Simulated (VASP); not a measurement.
Mg2FeH6, 9 atoms in the cell. The structure is cubic, space group Fm-3m (No. 225). The conventional cell has a = 6.430 Å, b = 6.430 Å, c = 6.430 Å, α = 90.00°, β = 90.00°, γ = 90.00°. Within 3.0 Å of Mg (site symmetry -43m) lie 12 H at 2.27 Å and 4 Fe at 2.78 Å. Within 2.1 Å of Fe (site symmetry m-3m) lie 6 H at 1.56 Å. H (site symmetry 4mm) has 1 Fe at 1.56 Å within 2.1 Å. 

| Item | Value |
| --- | --- |
| Program | VASP 6.6.1 |
| Task | single point |
| Functional | LDA |
| Potentials or basis | VASP PAW LDA potentials, release 64 (Mg, Fe, H) |
| Cutoff | 600 eV |
| k mesh | 6 × 6 × 6 |
| Occupations | gaussian, width 0.1 eV |
| Spin | collinear spin, ferromagnetic start |
| Starting moments | [0.0, 0.0, 4.0, 0.0, 0.0, 0.0, 0.0, 0.0, 0.0] μB |
| Dipole correction | no |
| Further INCAR settings | ALGO = Normal; EDIFF = 1e-06; NBANDS = 23 |

Potentials or basis: VASP PAW LDA potentials, release 64 (Mg, Fe, H).

Command:

```sh
$ cat potpaw_LDA.64/Mg/POTCAR potpaw_LDA.64/Fe/POTCAR potpaw_LDA.64/H/POTCAR > POTCAR
$ mpirun -np 1 vasp_std > vasp.out
```

Hardware: 1 thread of Intel(R) Xeon(R) Processor (Emerald Rapids), with other jobs on the host.

Task: Estimate the wall time of this run.

Result: Run time: 76 s on 1 thread of Intel(R) Xeon(R) Processor (Emerald Rapids), on a shared host, peak memory 0.22 GiB. Counts: scf iterations 15, k points 16.
